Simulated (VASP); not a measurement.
# SiRu (Pm-3m) in VASP: a series of runs

Aim: see how the results for SiRu move with the level of theory and the settings. Levels: r2SCAN, PBE. Tasks: single point.

Program: VASP 6.6.1. These are calculated values, not measurements. Logs are shortened: lines on timing, memory, paths and dates and some standing lists are left out, and cuts for length are marked.

## (1) The cell of the first run

The structure is cubic, space group Pm-3m (No. 221). Conventional cell: a = 2.973 Å, b = 2.973 Å, c = 2.973 Å, α = 90.00°, β = 90.00°, γ = 90.00°. Within 3.4 Å of Ru (site symmetry m-3m) lie 8 Si at 2.57 Å and 6 Ru at 2.97 Å. Si (site symmetry m-3m) has 8 Ru at 2.57 Å and 6 Si at 2.97 Å within 3.4 Å.

## (2) Single point, r2SCAN

POSCAR

```
SiRu
1.0
    2.9733174935      0.0000000000      0.0000000000
    0.0000000000      2.9733174935      0.0000000000
    0.0000000000      0.0000000000      2.9733174935
Ru Si
1 1
Direct
    0.0000000000      0.0000000000      0.0000000000
    0.5000000000      0.5000000000      0.5000000000
```

INCAR.step1

```
PREC = Accurate
ENCUT = 550
ISMEAR = -1
SIGMA = 0.05
LREAL = False
LASPH = True
NELM = 120
NBANDS = 16
GGA = PE
ALGO = Normal
EDIFF = 1E-5
LWAVE = True
LCHARG = False
GGA_COMPAT = False
```

INCAR.step2

```
PREC = Accurate
ENCUT = 550
EDIFF = 1E-6
ISMEAR = -1
SIGMA = 0.05
LREAL = False
LASPH = True
NELM = 120
ALGO = Normal
ISIF = 2
LWAVE = False
LCHARG = False
METAGGA = R2SCAN
LMIXTAU = True
NBANDS = 16
ISTART = 1
GGA_COMPAT = False
```

KPOINTS

```
regular mesh
0
Gamma
  9 9 9
```

Potentials or basis: VASP PAW PBE potentials, release 64 (Ru_pv, Si).

Command:

```bash
> cat potpaw_PBE.64/Ru_pv/POTCAR potpaw_PBE.64/Si/POTCAR > POTCAR
> cp INCAR.step1 INCAR
> mpirun -np 1 vasp_std > vasp.out
> cp INCAR.step2 INCAR
> mpirun -np 1 vasp_std > vasp.out
```

OUTCAR:

```text
PREC = Accurate
   ENCUT = 550
   EDIFF = 1E-6
   ISMEAR = -1
   LREAL = False
   LASPH = True
   NELM = 120
   ISIF = 2
   METAGGA = R2SCAN
   ISTART = 1

 ion  position               nearest neighbor table
   1  0.000  0.000  0.000-   2 2.57   2 2.57   2 2.57   2 2.57   2 2.57   2 2.57   2 2.57   2 2.57

   2  0.500  0.500  0.500-   1 2.57   1 2.57   1 2.57   1 2.57   1 2.57   1 2.57   1 2.57   1 2.57

  LATTYP: Found a simple cubic cell.
 ALAT       =     2.9733174935

  Lattice vectors:

 A1 = (   2.9733174935,   0.0000000000,   0.0000000000)
 A2 = (   0.0000000000,   2.9733174935,   0.0000000000)
 A3 = (   0.0000000000,   0.0000000000,   2.9733174935)

Analysis of symmetry for initial positions (statically):
=====================================================================
 Subroutine PRICEL returns:
 Original cell was already a primitive cell.

 Routine SETGRP: Setting up the symmetry group for a
 simple cubic supercell.

 Subroutine GETGRP returns: Found 48 space group operations
 (whereof 48 operations were pure point group operations)
 out of a pool of 48 trial point group operations.

The static configuration has the point symmetry O_h .

Analysis of symmetry for dynamics (positions and initial velocities):
=====================================================================
 Subroutine PRICEL returns:
 Original cell was already a primitive cell.

 Routine SETGRP: Setting up the symmetry group for a
 simple cubic supercell.

 Subroutine GETGRP returns: Found 48 space group operations
 (whereof 48 operations were pure point group operations)
 out of a pool of 48 trial point group operations.

The dynamic configuration has the point symmetry O_h .

 Subroutine INISYM returns: Found 48 space group operations
 (whereof 48 operations are pure point group operations),
 and found     1 'primitive' translations

----------------------------------------------------------------------------------------

                                     Primitive cell

  volume of cell :      26.2860

  direct lattice vectors                    reciprocal lattice vectors
     2.973317494  0.000000000  0.000000000     0.336324662  0.000000000  0.000000000
     0.000000000  2.973317494  0.000000000     0.000000000  0.336324662  0.000000000
     0.000000000  0.000000000  2.973317494     0.000000000  0.000000000  0.336324662

  length of vectors
     2.973317494  2.973317494  2.973317494     0.336324662  0.336324662  0.336324662

  position of ions in fractional coordinates (direct lattice)
     0.000000000  0.000000000  0.000000000
     0.500000000  0.500000000  0.500000000

  ion indices of the primitive-cell ions
   primitive index   ion index
                 1           1
                 2           2

----------------------------------------------------------------------------------------

 KPOINTS: regular mesh

Automatic generation of k-mesh.
 Grid dimensions read from file:
 generate k-points for:    9    9    9

 Generating k-lattice:

  Cartesian coordinates                     Fractional coordinates (reciprocal lattice)
     0.037369407  0.000000000  0.000000000     0.111111111  0.000000000  0.000000000
     0.000000000  0.037369407  0.000000000     0.000000000  0.111111111  0.000000000
     0.000000000  0.000000000  0.037369407     0.000000000  0.000000000  0.111111111

  Length of vectors
     0.037369407  0.037369407  0.037369407

  Shift w.r.t. Gamma in fractional coordinates (k-lattice)
     0.000000000  0.000000000  0.000000000

 Subroutine IBZKPT returns following result:
 ===========================================

 Found     35 irreducible k-points:

 Following reciprocal coordinates:
            Coordinates               Weight
  0.000000  0.000000  0.000000      1.000000
  0.111111  0.000000  0.000000      6.000000
  0.222222  0.000000  0.000000      6.000000
  0.333333  0.000000  0.000000      6.000000
  0.444444  0.000000  0.000000      6.000000
  0.111111  0.111111  0.000000     12.000000
[... 16 lines left out ...]
  0.333333  0.333333  0.111111     24.000000
  0.444444  0.333333  0.111111     48.000000
 [... further k-points ...]
   k-points           NKPTS =     35   k-points in BZ     NKDIM =     35   number of bands    NBANDS=     16
   number of dos      NEDOS =    301   number of ions     NIONS =      2
   total plane-waves  NPLWV =  13824
   dimension x,y,z NGX =    24 NGY =   24 NGZ =   24
   dimension x,y,z NGXF=    48 NGYF=   48 NGZF=   48
   ions per type =               1   1
   NGX,Y,Z   is equivalent  to a cutoff of  13.42, 13.42, 13.42 a.u.
   NGXF,Y,Z  is equivalent  to a cutoff of  26.84, 26.84, 26.84 a.u.
 SYSTEM =  unknown system
   PREC   = accura    normal or accurate (medium, high low for compatibility)
   ISTART =      1    job   : 0-new  1-cont  2-samecut
   ICHARG =      0    charge: 1-file 2-atom 10-const
   ISPIN  =      1    spin polarized calculation?
   LNONCOLLINEAR =      F non collinear calculations
   LSORBIT =      F    spin-orbit coupling
   LASPH  =      T    aspherical Exc in radial PAW
   ENCUT  =  550.0 eV  40.42 Ry    6.36 a.u.   5.69  5.69  5.69*2*pi/ulx,y,z
   NELM   =    120;   NELMIN=  2; NELMDL=  0     # of ELM steps
   EDIFF  = 0.1E-05   stopping-criterion for ELM
   LREAL  =      F    real-space projection
   EDIFFG = 0.1E-04   stopping-criterion for IOM
   NSW    =      0    number of steps for IOM
   IBRION =     -1    ionic relax: 0-MD 1-quasi-New 2-CG
   NFREE  =      0    steps in history (QN), initial steepest desc. (CG)
   ISIF   =      2    stress and relaxation
   ISYM   =      2    0-nonsym 1-usesym 2-fastsym
   POTIM  = 0.5000    time-step for ionic-motion
   TEBEG  =    0.0;   TEEND  =   0.0 temperature during run
   PSTRESS=    0.0 pullay stress
   NELECT =      18.0000    total number of electrons
   NUPDOWN=      -1.0000    fix difference up-down
   EMIN   =  10.00;   EMAX   =-10.00  energy-range for DOS
   EFERMI =   0.00;   METHOD = LEGACY
   ISMEAR =    -1;   SIGMA  =   0.05  broadening in eV -4-tet -1-fermi 0-gaus
   EFERMI_NEDOS =   21; number of points for ismear=-14 and -15
   IALGO  =     38    algorithm
   IMIX   =      4    mixing-type and parameters
     AMIX     =   0.40;   BMIX     =  1.00
     AMIX_MAG =   1.60;   BMIX_MAG =  1.00
  volume/ion in A,a.u.               =      13.14        88.69
  Fermi-wavevector in a.u.,A,eV,Ry     =   1.442971  2.726820 28.329593  2.082166
  Thomas-Fermi vector in A             =   2.561432
   LORBIT       =      0    0 simple, 1 ext, 2 COOP (PROOUT), +10 PAW based schemes
   METAGGA = R2SCAN    functional components
   LHFCALC =     F    Hartree Fock is set to
   AEXX    =    0.0000 exact exchange contribution
   IVDW    =     0    specifies the selected vdW correction
   LEPSILON=     F    determine dielectric tensor
   LRPA    =     F    only Hartree local field effects (RPA)
 non-spin polarized calculation
  energy-cutoff  :      550.00
  volume of cell :       26.29
 maximum number of plane-waves:       784
 NGX is ok and might be reduce to    24
   NGX = 11   NGY = 11   NGZ = 11

 number of electron      17.9999996 magnetization

 Free energy of the ion-electron system (eV)
  ---------------------------------------------------
  ext. energy  EPLUGINS =         0.00000000
  ---------------------------------------------------
  free energy    TOTEN  =       -35.41210929 eV

  energy without entropy =      -35.40936758  energy(sigma->0) =      -35.41073843

 E-fermi :  12.5189     XC(G=0): -14.0325

 val. band max:       12.4856624643   @ k =   0.4444   0.4444   0.3333
 cond. band min:      12.6854473941   @ k =   0.4444   0.4444   0.4444
 fundamental gap:      0.1997849298
 Fermi energy:        12.5189075701

 k-point     1 :       0.0000    0.0000    0.0000
  band No.  band energies     occupation
      1     -31.7657      2.00000
      2     -31.7657      2.00000
      3     -31.7657      2.00000
      4      -1.0246      2.00000
      5       7.5095      2.00000
      6       7.5095      2.00000
[... 8 lines left out ...]
     15      22.0191      0.00000
     16      24.0233      0.00000

 k-point     2 :       0.1111    0.0000    0.0000
  band No.  band energies     occupation
      1     -31.7952      2.00000
      2     -31.7631      2.00000
      3     -31.7631      2.00000
      4      -0.7827      2.00000
      5       7.4912      2.00000
      6       7.6081      2.00000
[... 8 lines left out ...]
     15      22.5786      0.00000
     16      24.9343      0.00000

 k-point     3 :       0.2222    0.0000    0.0000
  band No.  band energies     occupation
      1     -31.8692      2.00000
      2     -31.7564      2.00000
      3     -31.7564      2.00000
      4      -0.0791      2.00000
      5       7.1352      2.00000
      6       7.8741      2.00000
[... 8 lines left out ...]
     15      23.0346      0.00000
     16      27.5434      0.00000

 k-point     4 :       0.3333    0.0000    0.0000
  band No.  band energies     occupation
      1     -31.9525      2.00000
      2     -31.7489      2.00000
      3     -31.7489      2.00000
      4       1.0208      2.00000
      5       6.0009      2.00000
      6       8.2114      2.00000
[... 8 lines left out ...]
     15      23.2463      0.00000
     16      25.0752      0.00000
[... 324 lines left out ...]
 k-point    22 :       0.4444    0.2222    0.1111
  band No.  band energies     occupation
      1     -31.9886      2.00000
      2     -31.8396      2.00000
      3     -31.7624      2.00000
      4       2.7367      2.00000
      5       5.4746      2.00000
      6       7.9195      2.00000
[... 8 lines left out ...]
     15      22.9187      0.00000
     16      23.5148      0.00000

 k-point    23 :       0.3333    0.3333    0.1111
  band No.  band energies     occupation
      1     -31.9280      2.00000
      2     -31.9232      2.00000
      3     -31.7598      2.00000
      4       2.4496      2.00000
      5       6.5614      2.00000
      6       7.6099      2.00000
[... 8 lines left out ...]
     15      23.9251      0.00000
     16      24.9187      0.00000

 k-point    24 :       0.4444    0.3333    0.1111
  band No.  band energies     occupation
      1     -31.9774      2.00000
      2     -31.9187      2.00000
      3     -31.7547      2.00000
      4       2.9435      2.00000
      5       6.3011      2.00000
      6       7.5685      2.00000
[... 8 lines left out ...]
     15      23.7257      0.00000
     16      24.4550      0.00000

 [... further k-points ...]

------------------------ aborting loop because EDIFF is reached ----------------------------------------

  FORCE on cell =-STRESS in cart. coord.  units (eV):
  Direction    XX          YY          ZZ          XY          YZ          ZX
  --------------------------------------------------------------------------------------
  -------------------------------------------------------------------------------------
  Total       -2.2943920     -2.2943920     -2.2943920      0.0000000      0.0000000     -0.0000000
  in kB     -139.8473825   -139.8473825   -139.8473825      0.0000000      0.0000000     -0.0000000
  external PRESSURE =    -139.8473825 kB  Pullay stress =       0.0000000 kB

 VOLUME and BASIS-vectors are now :
 -----------------------------------------------------------------------------
  energy-cutoff  :      550.00
  volume of cell :       26.29
      direct lattice vectors                 reciprocal lattice vectors
     2.973317494  0.000000000  0.000000000     0.336324662  0.000000000  0.000000000
     0.000000000  2.973317494  0.000000000     0.000000000  0.336324662  0.000000000
     0.000000000  0.000000000  2.973317494     0.000000000  0.000000000  0.336324662

 POSITION                                       TOTAL-FORCE (eV/Angst)
 -----------------------------------------------------------------------------------
      0.00000      0.00000      0.00000         0.000000      0.000000      0.000000
      1.48666      1.48666      1.48666         0.000000      0.000000      0.000000
 -----------------------------------------------------------------------------------
    total drift:                                0.000000      0.000000      0.000000

  FREE ENERGIE OF THE ION-ELECTRON SYSTEM (eV)
  ---------------------------------------------------
  free  energy   TOTEN  =       -35.4121092883 eV

  energy  without entropy=      -35.4093675759  energy(sigma->0) =      -35.41073843
```

Run time: 47 s. Hardware: 1 thread of AMD EPYC 7R43 (Zen 3), shared host; peak memory 0.12 GiB.

What came out:

| Quantity | Value |
| --- | --- |
| Free energy | -35.4121 eV |
| Pressure | -14.0 GPa |
| Band gap on the k mesh | zero (bands 9 and 10 overlap by 0.37 eV) |

Levels at points of the mesh, in eV from the Fermi level:
| k point | band 7 | band 8 | band 9 | band 10 | band 11 | band 12 |
| --- | --- | --- | --- | --- | --- | --- |
| (0.00, 0.00, 0.00) | -1.05 | -1.05 | -1.05 | 2.59 | 2.59 | 2.59 |

Caveat: the cell stands under tension; the PAW data sets were made with another functional, which shifts forces and pressure a little.

## (3) Single point, PBE

This run uses another cell than the first one, of 12.40 Å³/atom.

INCAR

```
SYSTEM = SiRu
  ALGO = Normal
  EDIFF = 1E-6
  ENCUT = 500
  GGA = PE
  GGA_COMPAT = .False.
  ISIF = 2
  ISMEAR = -1
  LASPH = .True.
  LCHARG = .False.
  LREAL = .False.
  LWAVE = .False.
  NBANDS = 16
  NELM = 120
  PREC = Accurate
  SIGMA = 0.05
```

KPOINTS

```
k-points
0
Gamma
  11 11 11
  0 0 0
```

POSCAR

```
SiRu
1.0
    2.9161240700      0.0000000000      0.0000000000
    0.0000000000      2.9161240700      0.0000000000
    0.0000000000      0.0000000000      2.9161240700
Ru Si
1 1
Direct
    0.0000000000      0.0000000000      0.0000000000
    0.5000000000      0.5000000000      0.5000000000
```

Potentials or basis: VASP PAW PBE potentials, release 64 (Ru_pv, Si).

Command:

```bash
> cat potpaw_PBE.64/Ru_pv/POTCAR potpaw_PBE.64/Si/POTCAR > POTCAR
> mpirun -np 1 vasp_std > vasp.out
```

OUTCAR:

```text
SYSTEM = SiRu
   EDIFF = 1E-6
   ENCUT = 500
   GGA = PE
   ISIF = 2
   ISMEAR = -1
   LASPH = .True.
   LREAL = .False.
   NELM = 120
   PREC = Accurate

 ion  position               nearest neighbor table
   1  0.000  0.000  0.000-   2 2.53   2 2.53   2 2.53   2 2.53   2 2.53   2 2.53   2 2.53   2 2.53

   2  0.500  0.500  0.500-   1 2.53   1 2.53   1 2.53   1 2.53   1 2.53   1 2.53   1 2.53   1 2.53

  LATTYP: Found a simple cubic cell.
 ALAT       =     2.9161240700

  Lattice vectors:

[... 643 lines left out ...]
------------------------ aborting loop because EDIFF is reached ----------------------------------------

  FORCE on cell =-STRESS in cart. coord.  units (eV):
  Direction    XX          YY          ZZ          XY          YZ          ZX
  --------------------------------------------------------------------------------------
  -------------------------------------------------------------------------------------
  Total        0.8510740      0.8510740      0.8510740     -0.0000000     -0.0000000      0.0000000
  in kB       54.9869862     54.9869862     54.9869862     -0.0000000     -0.0000000      0.0000000
  external PRESSURE =      54.9869862 kB  Pullay stress =       0.0000000 kB

 VOLUME and BASIS-vectors are now :
 -----------------------------------------------------------------------------
  energy-cutoff  :      500.00
  volume of cell :       24.80
      direct lattice vectors                 reciprocal lattice vectors
     2.916124070  0.000000000  0.000000000     0.342920938  0.000000000  0.000000000
     0.000000000  2.916124070  0.000000000     0.000000000  0.342920938  0.000000000
     0.000000000  0.000000000  2.916124070     0.000000000  0.000000000  0.342920938

 POSITION                                       TOTAL-FORCE (eV/Angst)
 -----------------------------------------------------------------------------------
      0.00000      0.00000      0.00000         0.000000      0.000000      0.000000
      1.45806      1.45806      1.45806         0.000000      0.000000      0.000000
 -----------------------------------------------------------------------------------
    total drift:                                0.000000      0.000000      0.000000

  FREE ENERGIE OF THE ION-ELECTRON SYSTEM (eV)
  ---------------------------------------------------
  free  energy   TOTEN  =       -15.8959871724 eV

  energy  without entropy=      -15.8920661082  energy(sigma->0) =      -15.89402664
```

stdout:

```text
POSCAR found type information on POSCAR RuSi
 POSCAR found :  2 types and       2 ions
 scaLAPACK will be used
 LDA part: xc-table for (Slater+PW92), standard interpolation
 POSCAR, INCAR and KPOINTS ok, starting setup
 FFT: planning ... GRIDC
 FFT: planning ... GRID_SOFT
 FFT: planning ... GRID
 WAVECAR not read
 entering main loop
```

Wall time 12 s (1 thread of Intel Xeon Platinum 8259CL at 2.50GHz (Skylake/Cascade Lake), shared host); peak memory 0.15 GiB.

What came out:

```
Free energy            : -15.8960 eV
Pressure               : 5.5 GPa
Band gap on the k mesh : zero (bands 9 and 10 overlap by 0.67 eV)
```

Caveat: the cell stands under pressure.

(Part 1 of 2 ends here.)
